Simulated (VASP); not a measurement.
# TiS2 in VASP: single point with PBE+D3(BJ)

Aim: the single point of TiS2 with PBE+D3(BJ).

Program: VASP 6.6.1. These are calculated values, not measurements. Logs are shortened: lines on timing, memory, paths and dates and some standing lists are left out, and cuts for length are marked.

## 1. The cell of the first run

The cell holds a slab with vacuum, 3 atoms: a = 3.372 Å, b = 3.372 Å, c = 21.060 Å, α = 90.00°, β = 90.00°, γ = 120.00°.

## 2. Single point, PBE+D3(BJ)

Contents of INCAR:

```
PREC     = Accurate       # precision mode
ENCUT    = 400            # plane-wave cutoff, eV
EDIFF    = 1E-6           # SCF threshold, eV
ISMEAR   = 0              # smearing method
SIGMA    = 0.04           # smearing width, eV
LREAL    = F              # projectors in reciprocal space
LASPH    = T              # aspherical terms in the spheres
NELM     = 120            # most SCF steps
ALGO     = Normal         # electronic algorithm
ISIF     = 2              # what is computed and relaxed
LWAVE    = F              # write WAVECAR
LCHARG   = F              # write CHGCAR
LDIPOL   = T            
IDIPOL   = 3            
DIPOL    = 0.5 0.5 0.424
GGA      = PE             # functional
IVDW     = 12             # dispersion correction
NBANDS   = 19             # bands
GGA_COMPAT= F            
NELMDL   = -8
```

Contents of KPOINTS:

```
regular mesh
0
Gamma
  12 12 1
```

Contents of POSCAR:

```
TiS2
1.0
    3.3719663550      0.0000000000      0.0000000000
   -1.6859831775      2.9202085242      0.0000000000
    0.0000000000      0.0000000000     21.0600000000
S Ti
2 1
Direct
    0.3333333333      0.6666666667      0.3557880326
    0.6666666667      0.3333333333      0.4916735144
    0.0000000000      0.0000000000      0.4235992765
```

Potentials or basis: VASP PAW PBE potentials, release 64 (S, Ti_sv).

Command:

```
$ cat potpaw_PBE.64/S/POTCAR potpaw_PBE.64/Ti_sv/POTCAR > POTCAR
$ mpirun -np 1 vasp_std > vasp.out
```

OUTCAR:

```text
PREC = Accurate
   ENCUT = 400
   EDIFF = 1E-6
   ISMEAR = 0
   LREAL = F
   LASPH = T
   NELM = 120
   ISIF = 2
   GGA = PE
   IVDW = 12
   NELMDL = -8
 IVDW          = 12

 ion  position               nearest neighbor table
   1  0.333  0.667  0.356-   3 2.41   3 2.41   3 2.41
   2  0.667  0.333  0.492-   3 2.42   3 2.42   3 2.42
   3  0.000  0.000  0.424-   1 2.41   1 2.41   1 2.41   2 2.42   2 2.42   2 2.42

  LATTYP: Found a hexagonal cell.
 ALAT       =     3.3719663550
 C/A-ratio  =     6.2456139186

  Lattice vectors:

 A1 = (   3.3719663550,   0.0000000000,   0.0000000000)
 A2 = (  -1.6859831775,   2.9202085242,   0.0000000000)
 A3 = (   0.0000000000,   0.0000000000,  21.0600000000)

Analysis of symmetry for initial positions (statically):
=====================================================================
 Subroutine PRICEL returns:
 Original cell was already a primitive cell.

 Routine SETGRP: Setting up the symmetry group for a
 hexagonal supercell.

 Subroutine GETGRP returns: Found  6 space group operations
 (whereof  6 operations were pure point group operations)
 out of a pool of 24 trial point group operations.

The static configuration has the point symmetry C_3v.

Analysis of symmetry for dynamics (positions and initial velocities):
=====================================================================
 Subroutine PRICEL returns:
 Original cell was already a primitive cell.

 Routine SETGRP: Setting up the symmetry group for a
 hexagonal supercell.

 Subroutine GETGRP returns: Found  6 space group operations
 (whereof  6 operations were pure point group operations)
 out of a pool of 24 trial point group operations.

The dynamic configuration has the point symmetry C_3v.

 Subroutine INISYM returns: Found  6 space group operations
 (whereof  6 operations are pure point group operations),
 and found     1 'primitive' translations

----------------------------------------------------------------------------------------

                                     Primitive cell

  volume of cell :     207.3746

  direct lattice vectors                    reciprocal lattice vectors
     3.371966355  0.000000000  0.000000000     0.296562864  0.171220649  0.000000000
    -1.685983178  2.920208524  0.000000000     0.000000000  0.342441299  0.000000000
     0.000000000  0.000000000 21.060000000     0.000000000  0.000000000  0.047483381

  length of vectors
     3.371966355  3.371966355 21.060000000     0.342441299  0.342441299  0.047483381

  position of ions in fractional coordinates (direct lattice)
     0.333333333  0.666666667  0.355788033
     0.666666667  0.333333333  0.491673514
     0.000000000  0.000000000  0.423599276

  ion indices of the primitive-cell ions
   primitive index   ion index
                 1           1
                 2           2
                 3           3

----------------------------------------------------------------------------------------

 KPOINTS: regular mesh

Automatic generation of k-mesh.
 Grid dimensions read from file:
 generate k-points for:   12   12    1

 Generating k-lattice:

  Cartesian coordinates                     Fractional coordinates (reciprocal lattice)
     0.024713572  0.014268387  0.000000000     0.083333333  0.000000000  0.000000000
     0.000000000  0.028536775  0.000000000     0.000000000  0.083333333  0.000000000
     0.000000000  0.000000000  0.047483381     0.000000000  0.000000000  1.000000000

  Length of vectors
     0.028536775  0.028536775  0.047483381

  Shift w.r.t. Gamma in fractional coordinates (k-lattice)
     0.000000000  0.000000000  0.000000000

 Subroutine IBZKPT returns following result:
 ===========================================

 Found     19 irreducible k-points:

 Following reciprocal coordinates:
            Coordinates               Weight
  0.000000  0.000000  0.000000      1.000000
  0.083333  0.000000  0.000000      6.000000
  0.166667 -0.000000  0.000000      6.000000
  0.250000 -0.000000  0.000000      6.000000
  0.333333 -0.000000  0.000000      6.000000
  0.416667  0.000000  0.000000      6.000000
[... 11 lines left out ...]
  0.333333  0.250000  0.000000     12.000000
  0.333333  0.333333  0.000000      2.000000
   k-points           NKPTS =     19   k-points in BZ     NKDIM =     19   number of bands    NBANDS=     19
   number of dos      NEDOS =    301   number of ions     NIONS =      3
   total plane-waves  NPLWV =  80640
   dimension x,y,z NGX =    24 NGY =   24 NGZ =  140
   dimension x,y,z NGXF=    48 NGYF=   48 NGZF=  280
   ions per type =               2   1
   NGX,Y,Z   is equivalent  to a cutoff of  11.83, 11.83, 11.05 a.u.
   NGXF,Y,Z  is equivalent  to a cutoff of  23.67, 23.67, 22.10 a.u.
 SYSTEM =  unknown system
   PREC   = accura    normal or accurate (medium, high low for compatibility)
   ISTART =      0    job   : 0-new  1-cont  2-samecut
   ICHARG =      2    charge: 1-file 2-atom 10-const
   ISPIN  =      1    spin polarized calculation?
   LNONCOLLINEAR =      F non collinear calculations
   LSORBIT =      F    spin-orbit coupling
   LASPH  =      T    aspherical Exc in radial PAW
   ENCUT  =  400.0 eV  29.40 Ry    5.42 a.u.   5.50  5.50 34.34*2*pi/ulx,y,z
   NELM   =    120;   NELMIN=  2; NELMDL= -8     # of ELM steps
   EDIFF  = 0.1E-05   stopping-criterion for ELM
   LREAL  =      F    real-space projection
   EDIFFG = 0.1E-04   stopping-criterion for IOM
   NSW    =      0    number of steps for IOM
   IBRION =     -1    ionic relax: 0-MD 1-quasi-New 2-CG
   NFREE  =      0    steps in history (QN), initial steepest desc. (CG)
   ISIF   =      2    stress and relaxation
   ISYM   =      2    0-nonsym 1-usesym 2-fastsym
   POTIM  = 0.5000    time-step for ionic-motion
   TEBEG  =    0.0;   TEEND  =   0.0 temperature during run
   PSTRESS=    0.0 pullay stress
   NELECT =      24.0000    total number of electrons
   NUPDOWN=      -1.0000    fix difference up-down
   EMIN   =  10.00;   EMAX   =-10.00  energy-range for DOS
   EFERMI =   0.00;   METHOD = LEGACY
   ISMEAR =     0;   SIGMA  =   0.04  broadening in eV -4-tet -1-fermi 0-gaus
   EFERMI_NEDOS =   21; number of points for ismear=-14 and -15
   IALGO  =     38    algorithm
   IMIX   =      4    mixing-type and parameters
     AMIX     =   0.40;   BMIX     =  1.00
     AMIX_MAG =   1.60;   BMIX_MAG =  1.00
  volume/ion in A,a.u.               =      69.12       466.48
  Fermi-wavevector in a.u.,A,eV,Ry     =   0.797799  1.507621  8.659878  0.636483
  Thomas-Fermi vector in A             =   1.904586
   LORBIT       =      0    0 simple, 1 ext, 2 COOP (PROOUT), +10 PAW based schemes
   GGA     = PE    functional components
   LHFCALC =     F    Hartree Fock is set to
   AEXX    =    0.0000 exact exchange contribution
   IVDW    =    12    specifies the selected vdW correction
   LEPSILON=     F    determine dielectric tensor
   LRPA    =     F    only Hartree local field effects (RPA)
 non-spin polarized calculation
 Gauss-broadening in eV      SIGMA  =   0.04
  energy-cutoff  :      400.00
  volume of cell :      207.37
 maximum number of plane-waves:      3825
 NGX is ok and might be reduce to    24
   NGX = 11   NGY = 11   NGZ = 69

 dipolmoment           0.000000      0.000000     -0.000001 electrons x Angstroem

 number of electron      24.0000007 magnetization

 dipolmoment           0.000000      0.000000      0.000793 electrons x Angstroem

 Free energy of the ion-electron system (eV)
  ---------------------------------------------------
  ext. energy  EPLUGINS =         0.00000000
  ---------------------------------------------------
  free energy    TOTEN  =       -19.94120643 eV

  energy without entropy =      -19.94044239  energy(sigma->0) =      -19.94082441

 E-fermi :  -2.6181     XC(G=0):  -3.2573

 val. band max:       -2.6211435252   @ k =   0.5000  -0.0000   0.0000
 cond. band min:      -2.5736998310   @ k =   0.4167   0.0000   0.0000
 fundamental gap:      0.0474436941
 Fermi energy:        -2.6180897822

 k-point     1 :       0.0000    0.0000    0.0000
  band No.  band energies     occupation
      1     -60.2765      2.00000
      2     -36.5150      2.00000
      3     -36.4601      2.00000
      4     -36.4601      2.00000
      5     -16.2680      2.00000
      6     -15.0631      2.00000
[... 11 lines left out ...]
     18       2.5449      0.00000
     19       2.7812      0.00000

 k-point     2 :       0.0833    0.0000    0.0000
  band No.  band energies     occupation
      1     -60.2755      2.00000
      2     -36.5131      2.00000
      3     -36.4699      2.00000
      4     -36.4623      2.00000
      5     -16.1843      2.00000
      6     -15.0340      2.00000
[... 11 lines left out ...]
     18       2.6939      0.00000
     19       2.9069      0.00000

 k-point     3 :       0.1667   -0.0000    0.0000
  band No.  band energies     occupation
      1     -60.2729      2.00000
      2     -36.5079      2.00000
      3     -36.4964      2.00000
      4     -36.4684      2.00000
      5     -15.9452      2.00000
      6     -14.9525      2.00000
[... 11 lines left out ...]
     18       3.0811      0.00000
     19       3.2665      0.00000

 k-point     4 :       0.2500   -0.0000    0.0000
  band No.  band energies     occupation
      1     -60.2693      2.00000
      2     -36.5327      2.00000
      3     -36.5004      2.00000
      4     -36.4766      2.00000
      5     -15.5885      2.00000
      6     -14.8362      2.00000
[... 297 lines left out ...]
     18       4.7983      0.00000
     19       5.0416      0.00000

 k-point    18 :       0.3333    0.2500    0.0000
  band No.  band energies     occupation
      1     -60.2610      2.00000
      2     -36.5776      2.00000
      3     -36.5359      2.00000
      4     -36.4833      2.00000
      5     -14.5694      2.00000
      6     -14.5136      2.00000
[... 11 lines left out ...]
     18       4.9448      0.00000
     19       5.1931      0.00000

 k-point    19 :       0.3333    0.3333    0.0000
  band No.  band energies     occupation
      1     -60.2607      2.00000
      2     -36.5598      2.00000
      3     -36.5596      2.00000
      4     -36.4824      2.00000
      5     -14.5073      2.00000
      6     -14.4902      2.00000
[... 11 lines left out ...]
     18       5.0154      0.00000
     19       5.6651      0.00000

------------------------ aborting loop because EDIFF is reached ----------------------------------------

 vacuum level on the upper side and lower side of the slab       (xc-potential included)        -0.136        -0.151

 Edisp (eV)   -0.83216

 E8    (eV) :    -0.3618

  FORCE on cell =-STRESS in cart. coord.  units (eV):
  Direction    XX          YY          ZZ          XY          YZ          ZX
  --------------------------------------------------------------------------------------
  -------------------------------------------------------------------------------------
  Total      -0.13943    -0.13943    -0.04940    -0.00000     0.00000     0.00000
  in kB      -1.07726    -1.07726    -0.38167    -0.00000     0.00000     0.00000
  external pressure =       -0.85 kB  Pullay stress =        0.00 kB

 VOLUME and BASIS-vectors are now :
 -----------------------------------------------------------------------------
  energy-cutoff  :      400.00
  volume of cell :      207.37
      direct lattice vectors                 reciprocal lattice vectors
     3.371966355  0.000000000  0.000000000     0.296562864  0.171220649  0.000000000
    -1.685983178  2.920208524  0.000000000     0.000000000  0.342441299  0.000000000
     0.000000000  0.000000000 21.060000000     0.000000000  0.000000000  0.047483381

 POSITION                                       TOTAL-FORCE (eV/Angst)
 -----------------------------------------------------------------------------------
     -0.00000      1.94681      7.49290        -0.000000      0.000000     -0.039282
      1.68598      0.97340     10.35464         0.000000      0.000000     -0.001605
      0.00000      0.00000      8.92100        -0.000000      0.000000      0.040887
 -----------------------------------------------------------------------------------
    total drift:                                0.000000      0.000000     -0.000245

  FREE ENERGIE OF THE ION-ELECTRON SYSTEM (eV)
  ---------------------------------------------------
  free  energy   TOTEN  =       -20.7733671500 eV

  energy  without entropy=      -20.7726031020  energy(sigma->0) =      -20.77298513

 vacuum level on the upper side and lower side of the slab         2.996         2.981
```

Run time: 92 s. Hardware: 1 thread of Intel Xeon 8481C, shared host; peak memory 0.29 GiB.

What came out:

```
Free energy                : -20.7734 eV
Largest force              : 0.041 eV/Å
Band gap on the k mesh     : zero (bands 12 and 13 overlap by 0.07 eV)
Dispersion energy per atom : -0.277 eV
```

Forces in eV/Å, atoms in the order of the input:
```
S    0.000  0.000 -0.039
S    0.000  0.000 -0.002
Ti   0.000  0.000  0.041
```

The gap in the log of VASP goes by the Fermi energy; the results here count the filled bands.